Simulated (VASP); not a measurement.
Set up this calculation in VASP 6.6.1, as the native input.

| Item | Value |
| --- | --- |
| Task | single point |
| Functional | PBE |
| Potentials or basis | VASP PAW PBE potentials, release 64 (Fe, Ge_d) |
| Cutoff | 520 eV |
| k mesh | 10 × 10 × 10 |
| Occupations | gaussian, width 0.05 eV |
| Spin | no spin polarisation |
| Dipole correction | no |
| Further INCAR settings | ALGO = Normal; EDIFF = 1e-06; NBANDS = 42 |

The structure of FeGe lies in POSCAR:

```
FeGe
1.0
    4.9603830343      0.0000000000      0.0000000000
   -2.4801915171      4.2958177202      0.0000000000
    0.0000000000      0.0000000000      3.8895623351
Fe Ge
3 3
Direct
    0.5000000000      0.0000000000      0.0000000000
    0.5000000000      0.5000000000      0.0000000000
    0.0000000000      0.5000000000      0.0000000000
    0.0000000000      0.0000000000      0.0000000000
    0.3333333333      0.6666666667      0.5000000000
    0.6666666667      0.3333333333      0.5000000000
```

One way to write it, as run:

INCAR

```
SYSTEM = FeGe
PREC = Accurate ; ENCUT = 520
EDIFF = 1E-6 ; ISMEAR = 0
SIGMA = 0.05 ; LREAL = .FALSE.
LASPH = .TRUE. ; NELM = 80
ALGO = Normal ; ISIF = 2
LWAVE = .FALSE. ; LCHARG = .TRUE.
GGA = PE ; LELF = .TRUE.
LVHAR = .TRUE. ; NBANDS = 42
```

KPOINTS

```
Automatic mesh
0
G
  10 10 10
  0 0 0
```

Potentials or basis: VASP PAW PBE potentials, release 64 (Fe, Ge_d).

Launch:

```console
$ cat potpaw_PBE.64/Fe/POTCAR potpaw_PBE.64/Ge_d/POTCAR > POTCAR
$ mpirun -np 1 vasp_std > vasp.out
```

It gave:

* Pressure: 3.7 GPa
* Band gap on the k mesh: zero (bands 33 and 34 overlap by 0.53 eV)

Caveat: the cell stands under pressure; the run has no spin polarisation.

Wall time 6.4 min on 1 thread of Intel Xeon 8259CL (shared host), peak memory 0.36 GiB.
